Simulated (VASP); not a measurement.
# ZnP (Pm-3m) in VASP: further runs

The runs below take ZnP through single point, relaxation of cell and atoms, with PBE.

Everything below comes from runs of VASP 6.6.1. Logs are shortened: lines on timing, memory, paths and dates and some standing lists are left out, and cuts for length are marked.

## 1. The cell of the first run

Symmetry: Pm-3m, No. 221, cubic system. Conventional cell: a = 3.151 Å, b = 3.151 Å, c = 3.151 Å, α = 90.00°, β = 90.00°, γ = 90.00°. Within 3.6 Å of Zn (site symmetry m-3m) lie 8 P at 2.73 Å and 6 Zn at 3.15 Å. Within 3.6 Å of P (site symmetry m-3m) lie 8 Zn at 2.73 Å and 6 P at 3.15 Å.

## 2. Single point, PBE

INCAR reads:

```
  ALGO = Normal
  EDIFF = 1E-6
  ENCUT = 500
  GGA = PE
  GGA_COMPAT = False
  ISIF = 2
  ISMEAR = -1
  LASPH = True
  LCHARG = False
  LREAL = False
  LWAVE = False
  NBANDS = 16
  NELM = 120
  PREC = Accurate
  SIGMA = 0.05
```

KPOINTS reads:

```
k-points
0
Gamma
  8 8 8
```

POSCAR reads:

```
ZnP
1.0
    3.1510025982      0.0000000000      0.0000000000
    0.0000000000      3.1510025982      0.0000000000
    0.0000000000      0.0000000000      3.1510025982
Zn P
1 1
Direct
    0.0000000000      0.0000000000      0.0000000000
    0.5000000000      0.5000000000      0.5000000000
```

Potentials or basis: VASP PAW PBE potentials, release 64 (Zn, P).

Command:

```console
> cat potpaw_PBE.64/Zn/POTCAR potpaw_PBE.64/P/POTCAR > POTCAR
> mpirun -np 1 vasp_std > vasp.out
```

OUTCAR:

```text
EDIFF = 1E-6
   ENCUT = 500
   GGA = PE
   ISIF = 2
   ISMEAR = -1
   LASPH = True
   LREAL = False
   NELM = 120
   PREC = Accurate

 ion  position               nearest neighbor table
   1  0.000  0.000  0.000-   2 2.73   2 2.73   2 2.73   2 2.73   2 2.73   2 2.73   2 2.73   2 2.73

   2  0.500  0.500  0.500-   1 2.73   1 2.73   1 2.73   1 2.73   1 2.73   1 2.73   1 2.73   1 2.73

  LATTYP: Found a simple cubic cell.
 ALAT       =     3.1510025982

  Lattice vectors:

 A1 = (   3.1510025982,   0.0000000000,   0.0000000000)
 A2 = (   0.0000000000,   3.1510025982,   0.0000000000)
 A3 = (   0.0000000000,   0.0000000000,   3.1510025982)

Analysis of symmetry for initial positions (statically):
=====================================================================
 Subroutine PRICEL returns:
 Original cell was already a primitive cell.

 Routine SETGRP: Setting up the symmetry group for a
 simple cubic supercell.

 Subroutine GETGRP returns: Found 48 space group operations
 (whereof 48 operations were pure point group operations)
 out of a pool of 48 trial point group operations.

The static configuration has the point symmetry O_h .

Analysis of symmetry for dynamics (positions and initial velocities):
=====================================================================
 Subroutine PRICEL returns:
 Original cell was already a primitive cell.

 Routine SETGRP: Setting up the symmetry group for a
 simple cubic supercell.

 Subroutine GETGRP returns: Found 48 space group operations
 (whereof 48 operations were pure point group operations)
 out of a pool of 48 trial point group operations.

The dynamic configuration has the point symmetry O_h .

 Subroutine INISYM returns: Found 48 space group operations
 (whereof 48 operations are pure point group operations),
 and found     1 'primitive' translations

----------------------------------------------------------------------------------------

                                     Primitive cell

  volume of cell :      31.2857

  direct lattice vectors                    reciprocal lattice vectors
     3.151002598  0.000000000  0.000000000     0.317359307  0.000000000  0.000000000
     0.000000000  3.151002598  0.000000000     0.000000000  0.317359307  0.000000000
     0.000000000  0.000000000  3.151002598     0.000000000  0.000000000  0.317359307

  length of vectors
     3.151002598  3.151002598  3.151002598     0.317359307  0.317359307  0.317359307

  position of ions in fractional coordinates (direct lattice)
     0.000000000  0.000000000  0.000000000
     0.500000000  0.500000000  0.500000000

  ion indices of the primitive-cell ions
   primitive index   ion index
                 1           1
                 2           2

----------------------------------------------------------------------------------------

 KPOINTS: k-points

Automatic generation of k-mesh.
 Grid dimensions read from file:
 generate k-points for:    8    8    8

 Generating k-lattice:

  Cartesian coordinates                     Fractional coordinates (reciprocal lattice)
     0.039669913  0.000000000  0.000000000     0.125000000  0.000000000  0.000000000
     0.000000000  0.039669913  0.000000000     0.000000000  0.125000000  0.000000000
     0.000000000  0.000000000  0.039669913     0.000000000  0.000000000  0.125000000

  Length of vectors
     0.039669913  0.039669913  0.039669913

  Shift w.r.t. Gamma in fractional coordinates (k-lattice)
     0.000000000  0.000000000  0.000000000

 Subroutine IBZKPT returns following result:
 ===========================================

 Found     35 irreducible k-points:

 Following reciprocal coordinates:
            Coordinates               Weight
  0.000000  0.000000  0.000000      1.000000
  0.125000  0.000000  0.000000      6.000000
  0.250000  0.000000  0.000000      6.000000
  0.375000  0.000000  0.000000      6.000000
  0.500000  0.000000  0.000000      3.000000
  0.125000  0.125000  0.000000     12.000000
[... 16 lines left out ...]
  0.375000  0.375000  0.125000     24.000000
  0.500000  0.375000  0.125000     24.000000
 [... further k-points ...]
   k-points           NKPTS =     35   k-points in BZ     NKDIM =     35   number of bands    NBANDS=     16
   number of dos      NEDOS =    301   number of ions     NIONS =      2
   total plane-waves  NPLWV =  13824
   dimension x,y,z NGX =    24 NGY =   24 NGZ =   24
   dimension x,y,z NGXF=    48 NGYF=   48 NGZF=   48
   ions per type =               1   1
   NGX,Y,Z   is equivalent  to a cutoff of  12.66, 12.66, 12.66 a.u.
   NGXF,Y,Z  is equivalent  to a cutoff of  25.32, 25.32, 25.32 a.u.
 SYSTEM =  unknown system
   PREC   = accura    normal or accurate (medium, high low for compatibility)
   ISTART =      0    job   : 0-new  1-cont  2-samecut
   ICHARG =      2    charge: 1-file 2-atom 10-const
   ISPIN  =      1    spin polarized calculation?
   LNONCOLLINEAR =      F non collinear calculations
   LSORBIT =      F    spin-orbit coupling
   LASPH  =      T    aspherical Exc in radial PAW
   ENCUT  =  500.0 eV  36.75 Ry    6.06 a.u.   5.75  5.75  5.75*2*pi/ulx,y,z
   NELM   =    120;   NELMIN=  2; NELMDL= -5     # of ELM steps
   EDIFF  = 0.1E-05   stopping-criterion for ELM
   LREAL  =      F    real-space projection
   EDIFFG = 0.1E-04   stopping-criterion for IOM
   NSW    =      0    number of steps for IOM
   IBRION =     -1    ionic relax: 0-MD 1-quasi-New 2-CG
   NFREE  =      0    steps in history (QN), initial steepest desc. (CG)
   ISIF   =      2    stress and relaxation
   ISYM   =      2    0-nonsym 1-usesym 2-fastsym
   POTIM  = 0.5000    time-step for ionic-motion
   TEBEG  =    0.0;   TEEND  =   0.0 temperature during run
   PSTRESS=    0.0 pullay stress
   NELECT =      17.0000    total number of electrons
   NUPDOWN=      -1.0000    fix difference up-down
   EMIN   =  10.00;   EMAX   =-10.00  energy-range for DOS
   EFERMI =   0.00;   METHOD = LEGACY
   ISMEAR =    -1;   SIGMA  =   0.05  broadening in eV -4-tet -1-fermi 0-gaus
   EFERMI_NEDOS =   21; number of points for ismear=-14 and -15
   IALGO  =     38    algorithm
   IMIX   =      4    mixing-type and parameters
     AMIX     =   0.40;   BMIX     =  1.00
     AMIX_MAG =   1.60;   BMIX_MAG =  1.00
  volume/ion in A,a.u.               =      15.64       105.56
  Fermi-wavevector in a.u.,A,eV,Ry     =   1.335905  2.524495 24.281546  1.784643
  Thomas-Fermi vector in A             =   2.464573
   LORBIT       =      0    0 simple, 1 ext, 2 COOP (PROOUT), +10 PAW based schemes
   GGA     = PE    functional components
   LHFCALC =     F    Hartree Fock is set to
   AEXX    =    0.0000 exact exchange contribution
   IVDW    =     0    specifies the selected vdW correction
   LEPSILON=     F    determine dielectric tensor
   LRPA    =     F    only Hartree local field effects (RPA)
 non-spin polarized calculation
  energy-cutoff  :      500.00
  volume of cell :       31.29
 maximum number of plane-waves:       840
 NGX is ok and might be reduce to    24
   NGX = 11   NGY = 11   NGZ = 11

 number of electron      17.0000004 magnetization

 Free energy of the ion-electron system (eV)
  ---------------------------------------------------
  ext. energy  EPLUGINS =         0.00000000
  ---------------------------------------------------
  free energy    TOTEN  =        -5.64826707 eV

  energy without entropy =       -5.64015880  energy(sigma->0) =       -5.64421294

 E-fermi :   5.6962     XC(G=0): -11.2706

 val. band max:        5.6749063214   @ k =   0.5000   0.1250   0.1250
 cond. band min:       5.7321097579   @ k =   0.3750   0.3750   0.1250
 fundamental gap:      0.0572034364
 Fermi energy:         5.6961892788

 k-point     1 :       0.0000    0.0000    0.0000
  band No.  band energies     occupation
      1      -7.8360      2.00000
      2      -1.7492      2.00000
      3      -1.7492      2.00000
      4      -1.3153      2.00000
      5      -1.3153      2.00000
      6      -1.3153      2.00000
[... 8 lines left out ...]
     15      18.9638      0.00000
     16      20.5477      0.00000

 k-point     2 :       0.1250    0.0000    0.0000
  band No.  band energies     occupation
      1      -7.6317      2.00000
      2      -1.7371      2.00000
      3      -1.7314      2.00000
      4      -1.3517      2.00000
      5      -1.3517      2.00000
      6      -1.3118      2.00000
[... 8 lines left out ...]
     15      18.0524      0.00000
     16      20.6292      0.00000

 k-point     3 :       0.2500    0.0000    0.0000
  band No.  band energies     occupation
      1      -7.0422      2.00000
      2      -1.7503      2.00000
      3      -1.7076      2.00000
      4      -1.4358      2.00000
      5      -1.4358      2.00000
      6      -1.3035      2.00000
[... 8 lines left out ...]
     15      17.4369      0.00000
     16      19.8487      0.00000

 k-point     4 :       0.3750    0.0000    0.0000
  band No.  band energies     occupation
      1      -6.1870      2.00000
      2      -2.1442      2.00000
      3      -1.6781      2.00000
      4      -1.5154      2.00000
      5      -1.5154      2.00000
      6      -1.2951      2.00000
[... 8 lines left out ...]
     15      17.9483      0.00000
     16      20.4799      0.00000
[... 324 lines left out ...]
 k-point    22 :       0.5000    0.2500    0.1250
  band No.  band energies     occupation
      1      -4.9408      2.00000
      2      -1.9412      2.00000
      3      -1.6521      2.00000
      4      -1.5239      2.00000
      5      -1.3807      2.00000
      6      -1.2266      2.00000
[... 8 lines left out ...]
     15      18.1139      0.00000
     16      19.3799      0.00000

 k-point    23 :       0.3750    0.3750    0.1250
  band No.  band energies     occupation
      1      -4.7840      2.00000
      2      -1.7489      2.00000
      3      -1.5745      2.00000
      4      -1.5275      2.00000
      5      -1.2849      2.00000
      6      -1.1766      2.00000
[... 8 lines left out ...]
     15      19.2128      0.00000
     16      19.2185      0.00000

 k-point    24 :       0.5000    0.3750    0.1250
  band No.  band energies     occupation
      1      -4.4752      2.00000
      2      -1.6739      2.00000
      3      -1.6269      2.00000
      4      -1.5214      2.00000
      5      -1.2375      2.00000
      6      -0.9311      2.00000
[... 8 lines left out ...]
     15      18.9204      0.00000
     16      19.3722      0.00000

 [... further k-points ...]

------------------------ aborting loop because EDIFF is reached ----------------------------------------

  FORCE on cell =-STRESS in cart. coord.  units (eV):
  Direction    XX          YY          ZZ          XY          YZ          ZX
  --------------------------------------------------------------------------------------
  -------------------------------------------------------------------------------------
  Total        0.0252541      0.0252541      0.0252541     -0.0000000     -0.0000000      0.0000000
  in kB        1.2932922      1.2932922      1.2932922     -0.0000000     -0.0000000      0.0000000
  external PRESSURE =       1.2932922 kB  Pullay stress =       0.0000000 kB

 VOLUME and BASIS-vectors are now :
 -----------------------------------------------------------------------------
  energy-cutoff  :      500.00
  volume of cell :       31.29
      direct lattice vectors                 reciprocal lattice vectors
     3.151002598  0.000000000  0.000000000     0.317359307  0.000000000  0.000000000
     0.000000000  3.151002598  0.000000000     0.000000000  0.317359307  0.000000000
     0.000000000  0.000000000  3.151002598     0.000000000  0.000000000  0.317359307

 POSITION                                       TOTAL-FORCE (eV/Angst)
 -----------------------------------------------------------------------------------
      0.00000      0.00000      0.00000         0.000000      0.000000      0.000000
      1.57550      1.57550      1.57550         0.000000      0.000000      0.000000
 -----------------------------------------------------------------------------------
    total drift:                                0.000000      0.000000      0.000000

  FREE ENERGIE OF THE ION-ELECTRON SYSTEM (eV)
  ---------------------------------------------------
  free  energy   TOTEN  =        -5.6482670698 eV

  energy  without entropy=       -5.6401588018  energy(sigma->0) =       -5.64421294
```

It took 4.3 s on 1 thread of Intel Xeon 6975P-C (Granite Rapids), shared host; peak memory 0.14 GiB.

Results:

```
Free energy            : -5.6483 eV
Pressure               : 0.1 GPa
Band gap on the k mesh : zero (an odd number of electrons rules out a gap without spin polarisation)
```

## 3. Relaxation of cell and atoms, PBE

This run uses another cell than the first one, of 19.99 Å³/atom.

INCAR reads:

```
PREC = Accurate ; ENCUT = 500
EDIFF = 1E-7 ; ISMEAR = -1
SIGMA = 0.05 ; LREAL = F
LASPH = T ; NELM = 120
ALGO = Normal ; ISIF = 3
LWAVE = F ; LCHARG = F
GGA = PE ; IBRION = 2
NSW = 60 ; EDIFFG = -0.01
GGA_COMPAT = F ; NELMIN = 4
```

KPOINTS reads:

```
regular mesh
0
Gamma
  8 8 8
```

POSCAR reads:

```
ZnP
1.0
    3.4193851600      0.0000000000      0.0000000000
    0.0000000000      3.4193851600      0.0000000000
    0.0000000000      0.0000000000      3.4193851600
Zn P
1 1
Direct
    0.0000000000      0.0000000000      0.0000000000
    0.5000000000      0.5000000000      0.5000000000
```

Potentials or basis: VASP PAW PBE potentials, release 64 (Zn, P).

Command:

```console
> cat potpaw_PBE.64/Zn/POTCAR potpaw_PBE.64/P/POTCAR > POTCAR
> mpirun -np 1 vasp_std > vasp.out
```

Run time: 27 s. Hardware: 1 thread of Intel Xeon 6975P-C (Granite Rapids), shared host; peak memory 0.17 GiB.

Results (log left out):

| Quantity | Value |
| --- | --- |
| Free energy | -5.6498 eV |
| Relaxed volume | 15.67 Å³/atom |
| Relaxed cell | a = 3.153 Å, b = 3.153 Å, c = 3.153 Å, α = 90.00°, β = 90.00°, γ = 90.00° |
| Space group after relaxing (to 0.1 Å) | Pm-3m (No. 221) |
| Energy gained by relaxing | 200.7 meV/atom |
| Ionic steps | 5 |
| Pressure after relaxing | -0.1 GPa |
| Band gap on the k mesh | zero (an odd number of electrons rules out a gap without spin polarisation) |

The path:
```
step  energy change (eV)  largest force (eV/Å)  pressure (GPa)  volume (Å³)
   1              0.0000                0.0000          -11.79        39.98
   2             -0.3970                0.0000           -1.84        32.06
   3             -0.4013                0.0000           -0.13        31.37
   4             -0.4012                0.0000            0.29        31.22
   5             -0.4013                0.0000           -0.06        31.35
```

Final structure:
```
Zn P
1.0
     3.15301    0.00000    0.00000
     0.00000    3.15301    0.00000
     0.00000    0.00000    3.15301
Zn P
1 1
Direct
  0.00000 0.00000 0.00000
  0.50000 0.50000 0.50000
```

Levels at points of the mesh, in eV from the Fermi level:
```csv
k point,band 7,band 8,band 9,band 10,band 11,band 12
"(0.00, 0.00, 0.00)",-0.27,-0.27,-0.27,1.33,5.26,5.26
"(0.50, 0.00, 0.00)",-6.35,1.72,1.72,5.06,6.15,6.59
"(0.50, 0.50, 0.00)",-5.27,-5.27,-2.31,2.31,9.31,9.31
"(0.50, 0.50, 0.50)",-2.02,-2.02,-2.02,0.51,0.51,0.51
```

Caveat: the volume moved by over 15 % at a fixed basis, so the end points are rough.

The gap in the log of VASP goes by the Fermi energy; the results here count the filled bands.